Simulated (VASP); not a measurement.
Input of a VASP 6.6.1 run:

File POSCAR:

```
ZrH2
1.0
    0.0000000000      2.4000153863     -2.4000153863
   -2.4000153863      0.0000000000      2.4000153863
    4.8000307726      4.8000307726      4.8000307726
Zr H
3 6
Direct
    0.0000000000      0.0000000000      0.0000000000
    0.3333333330      0.6666666670      0.3333333330
    0.6666666670      0.3333333330      0.6666666670
    0.0000000000      0.0000000000      0.2500000000
    0.3333333330      0.6666666670      0.5833333330
    0.6666666670      0.3333333330      0.9166666670
    0.3333333330      0.6666666670      0.0833333330
    0.6666666670      0.3333333330      0.4166666670
    0.0000000000      0.0000000000      0.7500000000
```

INCAR.step1

```
SYSTEM = ZrH2
  PREC = Accurate
  ENCUT = 520
  ISMEAR = -1
  SIGMA = 0.1
  LREAL = .FALSE.
  LASPH = .TRUE.
  NELM = 60
  NBANDS = 31
  GGA = PE
  ALGO = Normal
  EDIFF = 1E-4
  LWAVE = .TRUE.
  LCHARG = .FALSE.
```

Contents of INCAR.step2:

```
SYSTEM = ZrH2
  PREC = Accurate
  ENCUT = 520
  EDIFF = 1E-6
  ISMEAR = -1
  SIGMA = 0.1
  LREAL = .FALSE.
  LASPH = .TRUE.
  NELM = 60
  ALGO = Normal
  ISIF = 2
  LWAVE = .FALSE.
  LCHARG = .FALSE.
  METAGGA = R2SCAN
  LMIXTAU = .TRUE.
  NBANDS = 31
  ISTART = 1
```

Contents of KPOINTS:

```
regular mesh
0
G
  14 14 5
  0 0 0
```

Potentials or basis: VASP PAW PBE potentials, release 64 (Zr_sv, H).

The run is started by

```bash
$ cat potpaw_PBE.64/Zr_sv/POTCAR potpaw_PBE.64/H/POTCAR > POTCAR
$ cp INCAR.step1 INCAR
$ mpirun -np 1 vasp_std > vasp.out
$ cp INCAR.step2 INCAR
$ mpirun -np 1 vasp_std > vasp.out
```

(1) What does it give for the band gap on the k mesh?

(2) What does it give for the pressure?

## Answers

(1) zero (bands 21 and 22 overlap by 0.46 eV).

(2) -0.1 GPa.

Caveat: the PAW data sets were made with another functional, which shifts forces and pressure a little.

Run time: the r2SCAN single point behind this (9 atoms in its input) took 24 min on one MPI rank of Intel Xeon 8481C. The host was shared, so the time is rough.
